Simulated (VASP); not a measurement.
## Te2Mo: single point with PBE+D3(BJ)

Te2Mo, a slab with vacuum:

```
Mo Te
1.0
     3.43500    0.00000    0.00000
    -1.71750    2.97480    0.00000
     0.00000    0.00000   32.00000
Mo Te
1 2
Direct
  0.00000 0.00000 0.50000
  0.33333 0.66667 0.55825
  0.33333 0.66667 0.44175
```

* Program: VASP 6.6.1
* Task: single point
* Functional: PBE
* Dispersion: D3(BJ)
* Potentials or basis: VASP PAW PBE potentials, release 64 (Mo_sv, Te)
* Cutoff: 400 eV
* k mesh: 9 × 9 × 1
* Occupations: gaussian, width 0.02 eV
* Spin: no spin polarisation
* Dipole correction: yes
* Further INCAR settings: ALGO = Normal; EDIFF = 1e-06; NBANDS = 20; NELMDL = -8

The largest force is 0.256 eV/Å, the band gap on the k mesh is 1.18 eV, indirect (least direct gap 1.38 eV) and the dispersion energy per atom is -0.412 eV.

Forces on the atoms (eV/Å):
```
Mo   0.000  0.000  0.000
Te   0.000  0.000 -0.256
Te   0.000  0.000  0.256
```

Levels at points of the mesh, in eV from the valence-band top:
```
           k point  band 10  band 11  band 12  band 13  band 14  band 15  band 16  band 17
(0.00, 0.00, 0.00)    -1.42    -0.84    -0.66    -0.66     3.41     3.41     3.64     3.64
```

Wall time 54 s on 1 thread of Intel(R) Xeon(R) 6975P-C (Granite Rapids), on a shared host, peak memory 0.36 GiB.

Caveat: spin-orbit coupling is left out, which moves the levels of the heavy elements.
